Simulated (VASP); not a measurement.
Runs of VASP 6.6.1 on Sc. The structure is that of space group P6_3/mmc (No. 194), or close to it. The cells are those of the table. 

```tsv
cell	gap on the mesh (eV)	pressure (GPa)
a = 3.384, b = 3.384, c = 5.394 Å, angles 90.0, 90.0, 120.0°, 2 atoms	none	-3.5
a = 3.287, b = 3.287, c = 5.238 Å, angles 90.0, 90.0, 120.0°, 2 atoms	none	0.7
a = 3.353, b = 3.353, c = 5.343 Å, angles 90.0, 90.0, 120.0°, 2 atoms	none	(a)
a = 3.253, b = 3.253, c = 5.184 Å, angles 90.0, 90.0, 120.0°, 2 atoms	none	2.6
```

Alike in all rows: task single point; level PBE; potentials or basis VASP PAW PBE potentials, release 64 (Sc_sv); no spin polarisation; k mesh 12 × 12 × 7; cutoff (eV) 500; smearing fermi-dirac 0.15 eV.

Question: Estimate the missing entries.

Answer: (a) -2.3.

Caveats: the cell stands under tension (at least some runs).

A gap of «none» marks levels without a gap at the run's occupations.

Run times: 4 timed runs behind this (PBE single point; inputs of 2 atoms) took 30 to 85 s of wall time each, on one MPI rank of various AMD EPYC and Intel Xeon processors. Launch command: `mpirun -np 1 vasp_std > vasp.out`. The hosts were shared with other jobs, which can slow a run.
